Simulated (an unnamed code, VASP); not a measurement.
One calculation of Ta, two programs

```
Ta
1.0
     2.73634    0.00000    0.00000
     0.00000    2.73634    0.00000
     0.00000    0.00000    2.73634
Ta
1
Direct
  0.00000 0.00000 0.00000
```

Alike in both runs: task relaxation of cell and atoms; functional r2SCAN; k mesh 20 × 20 × 20; occupations gaussian, width 0.1 eV; no spin polarisation.

|  | VASP | unnamed code |
| --- | --- | --- |
| version | VASP 6.6.1 | unnamed code |
| potentials or method | VASP PAW PBE potentials, release 64 (Ta_pv) | scalar-relativistic, plane waves, PAW |
| plane-wave cutoff (eV) | 600 | 500 |
| valence electrons in the cell | 11 | 13 |

VASP gave:

```
gap on the k mesh at the Fermi level, each at its own relaxed structure (eV)  : none
relaxed volume (Å³/atom)                                                      : 20.41
relaxed length of the cell vector where the two differ most in proportion (Å) : 2.733
```

Question: What did the unnamed code give for the same quantities?

Answer: gap on the k mesh at the Fermi level, each at its own relaxed structure (eV): none; relaxed volume (Å³/atom): 20.35; relaxed length of the cell vector where the two differ most in proportion (Å): 2.730.

VASP's potentials were made for PBE, not for r2SCAN. A gap of «none» marks a metal or a gap that the smearing closes. VASP's potentials hold 11 valence electrons a cell and the unnamed code's 13, so a difference there can come from the potentials and not from the codes.

Spin-orbit coupling is off throughout.
